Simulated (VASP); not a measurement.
# ZrWN (an interface model) in VASP: notebook

Runs on ZrWN (an interface model). Level: PBE. Tasks: single point.

Program: VASP 6.6.1. These are calculated values, not measurements. Logs are shortened: lines on timing, memory, paths and dates and some standing lists are left out, and cuts for length are marked.

## 1. The cell of the first run

The cell holds layers of an interface, 12 atoms: a = 3.249 Å, b = 3.249 Å, c = 26.836 Å, α = 90.00°, β = 90.00°, γ = 90.00°.

## 2. Single point, PBE

Input file INCAR:

```
PREC = Accurate
ENCUT = 520
EDIFF = 1E-6
ISMEAR = 1
SIGMA = 0.1
LREAL = False
LASPH = True
NELM = 120
ALGO = Normal
ISIF = 2
LWAVE = False
LCHARG = False
LDIPOL = True
IDIPOL = 3
DIPOL = 0.5 0.5 0.458
GGA = PE
NBANDS = 74
GGA_COMPAT = False
NELMDL = -8
```

Input file KPOINTS:

```
Automatic mesh
0
Gamma
  7 7 1
```

Input file POSCAR:

```
ZrWN
1.0
    3.2492474847      0.0000000000      0.0000000000
    0.0000000000      3.2492474847      0.0000000000
    0.0000000000      0.0000000000     26.8363722089
Zr N W
4 4 4
Direct
    0.0000000000      0.0000000000      0.2235771644
    0.5000000000      0.5000000000      0.3076415463
    0.0000000000      0.0000000000      0.3916181410
    0.5000000000      0.5000000000      0.4801139719
    0.5000000000      0.5000000000      0.2235771644
    0.0000000000      0.0000000000      0.3035053803
    0.5000000000      0.5000000000      0.3953965453
    0.0000000000      0.0000000000      0.4732161393
    0.5000000000      0.5000000000      0.5948815568
    0.0000000000      0.0000000000      0.6423144846
    0.5000000000      0.5000000000      0.7069661942
    1.0000000000      0.0000000000      0.7544393307
```

Potentials or basis: VASP PAW PBE potentials, release 64 (Zr_sv, N, W_sv).

Started as:

```
$ cat potpaw_PBE.64/Zr_sv/POTCAR potpaw_PBE.64/N/POTCAR potpaw_PBE.64/W_sv/POTCAR > POTCAR
$ mpirun -np 1 vasp_std > vasp.out
```

OUTCAR:

```text
PREC = Accurate
   ENCUT = 520
   EDIFF = 1E-6
   ISMEAR = 1
   LREAL = False
   LASPH = True
   NELM = 120
   ISIF = 2
   GGA = PE
   NELMDL = -8

 ion  position               nearest neighbor table
   1  0.000  0.000  0.224-   6 2.14   5 2.30   5 2.30   5 2.30   5 2.30   2 3.22   2 3.22   2 3.22
                             2 3.22
   2  0.500  0.500  0.308-   5 2.26   6 2.30   6 2.30   6 2.30   6 2.30   7 2.36   3 3.22   3 3.22
                             3 3.22   3 3.22   1 3.22   1 3.22   1 3.22   1 3.22
   3  0.000  0.000  0.392-   8 2.19   7 2.30   7 2.30   7 2.30   7 2.30   6 2.36   2 3.22   2 3.22
                             2 3.22   2 3.22   4 3.30   4 3.30   4 3.30   4 3.30
   4  0.500  0.500  0.480-   7 2.27   8 2.31   8 2.31   8 2.31   8 2.31   9 3.08   3 3.30   3 3.30
                             3 3.30   3 3.30
   5  0.500  0.500  0.224-   2 2.26   1 2.30   1 2.30   1 2.30   1 2.30
   6  0.000  0.000  0.304-   1 2.14   2 2.30   2 2.30   2 2.30   2 2.30   3 2.36
   7  0.500  0.500  0.395-   4 2.27   3 2.30   3 2.30   3 2.30   3 2.30   2 2.36
   8  0.000  0.000  0.473-   3 2.19   4 2.31   4 2.31   4 2.31   4 2.31
   9  0.500  0.500  0.595-  10 2.63  10 2.63  10 2.63  10 2.63  11 3.01   4 3.08
  10  0.000  0.000  0.642-   9 2.63   9 2.63   9 2.63   9 2.63  11 2.88  11 2.88  11 2.88  11 2.88
                            12 3.01
  11  0.500  0.500  0.707-  12 2.63  12 2.63  12 2.63  12 2.63  10 2.88  10 2.88  10 2.88  10 2.88
                             9 3.01
  12  0.000  0.000  0.754-  11 2.63  11 2.63  11 2.63  11 2.63  10 3.01

  LATTYP: Found a simple tetragonal cell.
 ALAT       =     3.2492474847
 C/A-ratio  =     8.2592576697

  Lattice vectors:

 A1 = (   3.2492474847,   0.0000000000,   0.0000000000)
 A2 = (   0.0000000000,   3.2492474847,   0.0000000000)
 A3 = (   0.0000000000,   0.0000000000,  26.8363722089)

Analysis of symmetry for initial positions (statically):
=====================================================================
 Subroutine PRICEL returns:
 Original cell was already a primitive cell.

 Routine SETGRP: Setting up the symmetry group for a
 simple tetragonal supercell.

 Subroutine GETGRP returns: Found  8 space group operations
 (whereof  8 operations were pure point group operations)
 out of a pool of 16 trial point group operations.

The static configuration has the point symmetry C_4v.

Analysis of symmetry for dynamics (positions and initial velocities):
=====================================================================
 Subroutine PRICEL returns:
 Original cell was already a primitive cell.

 Routine SETGRP: Setting up the symmetry group for a
 simple tetragonal supercell.

 Subroutine GETGRP returns: Found  8 space group operations
 (whereof  8 operations were pure point group operations)
 out of a pool of 16 trial point group operations.

The dynamic configuration has the point symmetry C_4v.

 Subroutine INISYM returns: Found  8 space group operations
 (whereof  8 operations are pure point group operations),
 and found     1 'primitive' translations

----------------------------------------------------------------------------------------

                                     Primitive cell

  volume of cell :     283.3279

  direct lattice vectors                    reciprocal lattice vectors
     3.249247485  0.000000000  0.000000000     0.307763568  0.000000000  0.000000000
     0.000000000  3.249247485  0.000000000     0.000000000  0.307763568  0.000000000
     0.000000000  0.000000000 26.836372209     0.000000000  0.000000000  0.037262861

  length of vectors
     3.249247485  3.249247485 26.836372209     0.307763568  0.307763568  0.037262861

  position of ions in fractional coordinates (direct lattice)
     0.000000000  0.000000000  0.223577164
     0.500000000  0.500000000  0.307641546
     0.000000000  0.000000000  0.391618141
     0.500000000  0.500000000  0.480113972
     0.500000000  0.500000000  0.223577164
     0.000000000  0.000000000  0.303505380
     0.500000000  0.500000000  0.395396545
     0.000000000  0.000000000  0.473216139
     0.500000000  0.500000000  0.594881557
     0.000000000  0.000000000  0.642314485
     0.500000000  0.500000000  0.706966194
     0.000000000  0.000000000  0.754439331

  ion indices of the primitive-cell ions
   primitive index   ion index
                 1           1
                 2           2
                 3           3
                 4           4
                 5           5
                 6           6
                 7           7
                 8           8
                 9           9
                10          10
                11          11
                12          12

----------------------------------------------------------------------------------------

 KPOINTS: Automatic mesh

Automatic generation of k-mesh.
 Grid dimensions read from file:
 generate k-points for:    7    7    1

 Generating k-lattice:

  Cartesian coordinates                     Fractional coordinates (reciprocal lattice)
     0.043966224  0.000000000  0.000000000     0.142857143  0.000000000  0.000000000
     0.000000000  0.043966224  0.000000000     0.000000000  0.142857143  0.000000000
     0.000000000  0.000000000  0.037262861     0.000000000  0.000000000  1.000000000

  Length of vectors
     0.043966224  0.043966224  0.037262861

  Shift w.r.t. Gamma in fractional coordinates (k-lattice)
     0.000000000  0.000000000  0.000000000

 Subroutine IBZKPT returns following result:
 ===========================================

 Found     10 irreducible k-points:

 Following reciprocal coordinates:
            Coordinates               Weight
  0.000000  0.000000  0.000000      1.000000
  0.142857  0.000000  0.000000      4.000000
  0.285714  0.000000  0.000000      4.000000
  0.428571  0.000000  0.000000      4.000000
  0.142857  0.142857  0.000000      4.000000
  0.285714  0.142857  0.000000      8.000000
  0.428571  0.142857  0.000000      8.000000
  0.285714  0.285714  0.000000      4.000000
  0.428571  0.285714  0.000000      8.000000
  0.428571  0.428571  0.000000      4.000000
   k-points           NKPTS =     10   k-points in BZ     NKDIM =     10   number of bands    NBANDS=     74
   number of dos      NEDOS =    301   number of ions     NIONS =     12
   total plane-waves  NPLWV = 115200
   dimension x,y,z NGX =    24 NGY =   24 NGZ =  200
   dimension x,y,z NGXF=    48 NGYF=   48 NGZF=  400
   ions per type =               4   4   4
   NGX,Y,Z   is equivalent  to a cutoff of  12.28, 12.28, 12.39 a.u.
   NGXF,Y,Z  is equivalent  to a cutoff of  24.56, 24.56, 24.78 a.u.
 SYSTEM =  unknown system
   PREC   = accura    normal or accurate (medium, high low for compatibility)
   ISTART =      0    job   : 0-new  1-cont  2-samecut
   ICHARG =      2    charge: 1-file 2-atom 10-const
   ISPIN  =      1    spin polarized calculation?
   LNONCOLLINEAR =      F non collinear calculations
   LSORBIT =      F    spin-orbit coupling
   LASPH  =      T    aspherical Exc in radial PAW
   ENCUT  =  520.0 eV  38.22 Ry    6.18 a.u.   6.04  6.04 49.90*2*pi/ulx,y,z
   NELM   =    120;   NELMIN=  2; NELMDL= -8     # of ELM steps
   EDIFF  = 0.1E-05   stopping-criterion for ELM
   LREAL  =      F    real-space projection
[... 7 lines left out ...]
   TEBEG  =    0.0;   TEEND  =   0.0 temperature during run
   PSTRESS=    0.0 pullay stress
   NELECT =     124.0000    total number of electrons
   NUPDOWN=      -1.0000    fix difference up-down
   EMIN   =  10.00;   EMAX   =-10.00  energy-range for DOS
   EFERMI =   0.00;   METHOD = LEGACY
   ISMEAR =     1;   SIGMA  =   0.10  broadening in eV -4-tet -1-fermi 0-gaus
   EFERMI_NEDOS =   21; number of points for ismear=-14 and -15
   IALGO  =     38    algorithm
   IMIX   =      4    mixing-type and parameters
     AMIX     =   0.40;   BMIX     =  1.00
     AMIX_MAG =   1.60;   BMIX_MAG =  1.00
  volume/ion in A,a.u.               =      23.61       159.33
  Fermi-wavevector in a.u.,A,eV,Ry     =   1.242946  2.348827 21.019842  1.544915
  Thomas-Fermi vector in A             =   2.377278
   LORBIT       =      0    0 simple, 1 ext, 2 COOP (PROOUT), +10 PAW based schemes
   GGA     = PE    functional components
   LHFCALC =     F    Hartree Fock is set to
   AEXX    =    0.0000 exact exchange contribution
   IVDW    =     0    specifies the selected vdW correction
   LEPSILON=     F    determine dielectric tensor
   LRPA    =     F    only Hartree local field effects (RPA)
 non-spin polarized calculation
 Methfessel and Paxton  Order N= 1 SIGMA  =   0.10
  energy-cutoff  :      520.00
  volume of cell :      283.33
 maximum number of plane-waves:      7684
   NGX = 13   NGY = 13   NGZ = 99

 dipolmoment           0.000000      0.000000     -0.074419 electrons x Angstroem

 number of electron     123.9999996 magnetization

 dipolmoment           0.000000      0.000000      0.131315 electrons x Angstroem

 Free energy of the ion-electron system (eV)
  ---------------------------------------------------
  ext. energy  EPLUGINS =         0.00000000
  ---------------------------------------------------
  free energy    TOTEN  =      -126.84723771 eV

  energy without entropy =     -126.85426822  energy(sigma->0) =     -126.84958121

 E-fermi :   5.2616     XC(G=0):  -8.3467

 val. band max:        5.1990299598   @ k =   0.1429   0.1429   0.0000
 cond. band min:       5.2646145413   @ k =   0.2857   0.2857   0.0000
 fundamental gap:      0.0655845815
 Fermi energy:         5.2616230946

 k-point     1 :       0.0000    0.0000    0.0000
  band No.  band energies     occupation
      1     -68.6207      2.00000
      2     -68.4843      2.00000
      3     -68.3867      2.00000
      4     -68.2413      2.00000
      5     -44.5265      2.00000
      6     -44.2096      2.00000
[... 759 lines left out ...]
     73       8.1508      0.00000
     74       8.2359      0.00000

------------------------ aborting loop because EDIFF is reached ----------------------------------------

 vacuum level on the upper side and lower side of the slab       (xc-potential included)         0.472        -1.590

  FORCE on cell =-STRESS in cart. coord.  units (eV):
  Direction    XX          YY          ZZ          XY          YZ          ZX
  --------------------------------------------------------------------------------------
  -------------------------------------------------------------------------------------
  Total       -7.3961355     -7.3961355      1.0240714      0.0000000      0.0000000      0.0000000
  in kB      -41.8240468    -41.8240468      5.7909716      0.0000000      0.0000000      0.0000000
  external PRESSURE =     -25.9523740 kB  Pullay stress =       0.0000000 kB

 VOLUME and BASIS-vectors are now :
 -----------------------------------------------------------------------------
  energy-cutoff  :      520.00
  volume of cell :      283.33
      direct lattice vectors                 reciprocal lattice vectors
     3.249247485  0.000000000  0.000000000     0.307763568  0.000000000  0.000000000
     0.000000000  3.249247485  0.000000000     0.000000000  0.307763568  0.000000000
     0.000000000  0.000000000 26.836372209     0.000000000  0.000000000  0.037262861

 POSITION                                       TOTAL-FORCE (eV/Angst)
 -----------------------------------------------------------------------------------
      0.00000      0.00000      6.00000        -0.000000     -0.000000      0.962883
      1.62462      1.62462      8.25598        -0.000000     -0.000000     -0.073571
      0.00000      0.00000     10.50961        -0.000000     -0.000000      0.062414
      1.62462      1.62462     12.88452        -0.000000     -0.000000      0.074391
      1.62462      1.62462      6.00000        -0.000000      0.000000     -1.084951
      0.00000      0.00000      8.14498        -0.000000     -0.000000      0.007655
      1.62462      1.62462     10.61101         0.000000      0.000000     -0.004037
      0.00000      0.00000     12.69940        -0.000000     -0.000000      0.033516
      1.62462      1.62462     15.96446        -0.000000      0.000000     -0.032518
      0.00000      0.00000     17.23739        -0.000000     -0.000000      0.054044
      1.62462      1.62462     18.97241        -0.000000      0.000000     -0.002746
      0.00000      0.00000     20.24641        -0.000000     -0.000000      0.002919
 -----------------------------------------------------------------------------------
    total drift:                                0.000000     -0.000000      0.000783

  FREE ENERGIE OF THE ION-ELECTRON SYSTEM (eV)
  ---------------------------------------------------
  free  energy   TOTEN  =      -126.8472377062 eV

  energy  without entropy=     -126.8542682214  energy(sigma->0) =     -126.84958121

 vacuum level on the upper side and lower side of the slab         8.814         6.720
```

It took 12 min on 1 thread of Oxide Virtual Turin-like, shared host; peak memory 0.41 GiB.

What came out:

```
Free energy            : -126.8472 eV
Largest force          : 1.085 eV/Å
Band gap on the k mesh : zero (bands 62 and 63 overlap by 1.11 eV)
```

Forces on the atoms (eV/Å):
```
Zr   0.000  0.000  0.963
Zr   0.000  0.000 -0.074
Zr   0.000  0.000  0.062
Zr   0.000  0.000  0.074
N    0.000  0.000 -1.085
N    0.000  0.000  0.008
N    0.000  0.000 -0.004
N    0.000  0.000  0.034
W    0.000  0.000 -0.033
W    0.000  0.000  0.054
W    0.000  0.000 -0.003
W    0.000  0.000  0.003
```

Levels at points of the mesh, in eV from the Fermi level:
| k point | band 60 | band 61 | band 62 | band 63 | band 64 | band 65 |
| --- | --- | --- | --- | --- | --- | --- |
| (0.00, 0.00, 0.00) | -0.63 | -0.63 | -0.59 | -0.30 | -0.15 | -0.15 |

Caveat: spin-orbit coupling is left out, which moves the levels of the heavy elements.

## 3. Single point, PBE

Input file INCAR:

```
SYSTEM = ZrWN
PREC = Accurate ; ENCUT = 520
EDIFF = 1E-6 ; ISMEAR = 1
SIGMA = 0.1 ; LREAL = .FALSE.
LASPH = .TRUE. ; NELM = 120
ALGO = Normal ; ISIF = 2
LWAVE = .FALSE. ; LCHARG = .FALSE.
LDIPOL = .TRUE. ; IDIPOL = 3
DIPOL = 0.5 0.5 0.459 ; GGA = PE
NBANDS = 74 ; GGA_COMPAT = .FALSE.
NELMDL = -8
```

Input file KPOINTS:

```
regular mesh
0
G
  10 10 1
  0 0 0
```

Input file POSCAR:

```
ZrWN
1.0
    3.2492474847      0.0000000000      0.0000000000
    0.0000000000      3.2492474847      0.0000000000
    0.0000000000      0.0000000000     26.8363722089
Zr N W
4 4 4
Direct
    0.0000000000      0.0000000000      0.2235771644
    0.5000000000      0.5000000000      0.3077678830
    0.0000000000      0.0000000000      0.3928553909
    0.5000000000      0.5000000000      0.4817266644
    0.5000000000      0.5000000000      0.2235771644
    0.0000000000      0.0000000000      0.3035451881
    0.5000000000      0.5000000000      0.3964948480
    0.0000000000      0.0000000000      0.4741886035
    0.5000000000      0.5000000000      0.5958289231
    0.0000000000      0.0000000000      0.6436969652
    0.5000000000      0.5000000000      0.7084260523
    1.0000000000      0.0000000000      0.7560101919
```

Potentials or basis: VASP PAW PBE potentials, release 64 (Zr_sv, N, W_sv).

Started as:

```
$ cat potpaw_PBE.64/Zr_sv/POTCAR potpaw_PBE.64/N/POTCAR potpaw_PBE.64/W_sv/POTCAR > POTCAR
$ mpirun -np 1 vasp_std > vasp.out
```

OUTCAR:

```text
SYSTEM = ZrWN
   PREC = Accurate
   ENCUT = 520
   EDIFF = 1E-6
   ISMEAR = 1
   LREAL = .FALSE.
   LASPH = .TRUE.
   NELM = 120
   ISIF = 2
   GGA = PE
   NELMDL = -8

 ion  position               nearest neighbor table
   1  0.000  0.000  0.224-   6 2.15   5 2.30   5 2.30   5 2.30   5 2.30   2 3.22   2 3.22   2 3.22
                             2 3.22
   2  0.500  0.500  0.308-   5 2.26   6 2.30   6 2.30   6 2.30   6 2.30   7 2.38   1 3.22   1 3.22
                             1 3.22   1 3.22   3 3.24   3 3.24   3 3.24   3 3.24
   3  0.000  0.000  0.393-   8 2.18   7 2.30   7 2.30   7 2.30   7 2.30   6 2.40   2 3.24   2 3.24
                             2 3.24   2 3.24   4 3.31   4 3.31   4 3.31   4 3.31
   4  0.500  0.500  0.482-   7 2.29   8 2.31   8 2.31   8 2.31   8 2.31   9 3.06   3 3.31   3 3.31
                             3 3.31   3 3.31
   5  0.500  0.500  0.224-   2 2.26   1 2.30   1 2.30   1 2.30   1 2.30
   6  0.000  0.000  0.304-   1 2.15   2 2.30   2 2.30   2 2.30   2 2.30   3 2.40
   7  0.500  0.500  0.396-   4 2.29   3 2.30   3 2.30   3 2.30   3 2.30   2 2.38
   8  0.000  0.000  0.474-   3 2.18   4 2.31   4 2.31   4 2.31   4 2.31
[... 1838 lines left out ...]

  FORCE on cell =-STRESS in cart. coord.  units (eV):
  Direction    XX          YY          ZZ          XY          YZ          ZX
  --------------------------------------------------------------------------------------
  -------------------------------------------------------------------------------------
  Total       -8.1705251     -8.1705251      0.3183542      0.0000000      0.0000000     -0.0000000
  in kB      -46.2031049    -46.2031049      1.8002459      0.0000000      0.0000000     -0.0000000
  external PRESSURE =     -30.2019880 kB  Pullay stress =       0.0000000 kB

 VOLUME and BASIS-vectors are now :
 -----------------------------------------------------------------------------
  energy-cutoff  :      520.00
  volume of cell :      283.33
      direct lattice vectors                 reciprocal lattice vectors
     3.249247485  0.000000000  0.000000000     0.307763568  0.000000000  0.000000000
     0.000000000  3.249247485  0.000000000     0.000000000  0.307763568  0.000000000
     0.000000000  0.000000000 26.836372209     0.000000000  0.000000000  0.037262861

 POSITION                                       TOTAL-FORCE (eV/Angst)
 -----------------------------------------------------------------------------------
      0.00000      0.00000      6.00000         0.000000      0.000000      0.965141
      1.62462      1.62462      8.25937         0.000000      0.000000      0.004858
      0.00000      0.00000     10.54281         0.000000     -0.000000     -0.007763
      1.62462      1.62462     12.92780         0.000000     -0.000000      0.009545
      1.62462      1.62462      6.00000         0.000000     -0.000000     -1.013097
      0.00000      0.00000      8.14605        -0.000000     -0.000000      0.021957
      1.62462      1.62462     10.64048         0.000000     -0.000000     -0.002512
      0.00000      0.00000     12.72550         0.000000     -0.000000      0.010347
      1.62462      1.62462     15.98989        -0.000000     -0.000000     -0.041828
      0.00000      0.00000     17.27449         0.000000      0.000000      0.018030
      1.62462      1.62462     19.01159         0.000000     -0.000000     -0.015001
      0.00000      0.00000     20.28857         0.000000      0.000000      0.050323
 -----------------------------------------------------------------------------------
    total drift:                                0.000000     -0.000000      0.000329

  FREE ENERGIE OF THE ION-ELECTRON SYSTEM (eV)
  ---------------------------------------------------
  free  energy   TOTEN  =      -126.8179598836 eV

  energy  without entropy=     -126.8109764916  energy(sigma->0) =     -126.81563209

 vacuum level on the upper side and lower side of the slab         8.728         6.775
```

It took 18 min on 1 thread of Oxide Virtual Turin-like, shared host; peak memory 0.52 GiB.

Results:

```yaml
Free_energy: -126.8180 eV
Largest_force: 1.013 eV/Å
Band_gap_on_the_k_mesh: zero (bands 62 and 63 overlap by 1.17 eV)
```

Forces on the atoms (eV/Å):
```
Zr   0.000  0.000  0.965
Zr   0.000  0.000  0.005
Zr   0.000  0.000 -0.008
Zr   0.000  0.000  0.010
N    0.000  0.000 -1.013
N    0.000  0.000  0.022
N    0.000  0.000 -0.003
N    0.000  0.000  0.010
W    0.000  0.000 -0.042
W    0.000  0.000  0.018
W    0.000  0.000 -0.015
W    0.000  0.000  0.050
```

Caveat: spin-orbit coupling is left out, which moves the levels of the heavy elements.

The gap in the log of VASP goes by the Fermi energy; the results here count the filled bands.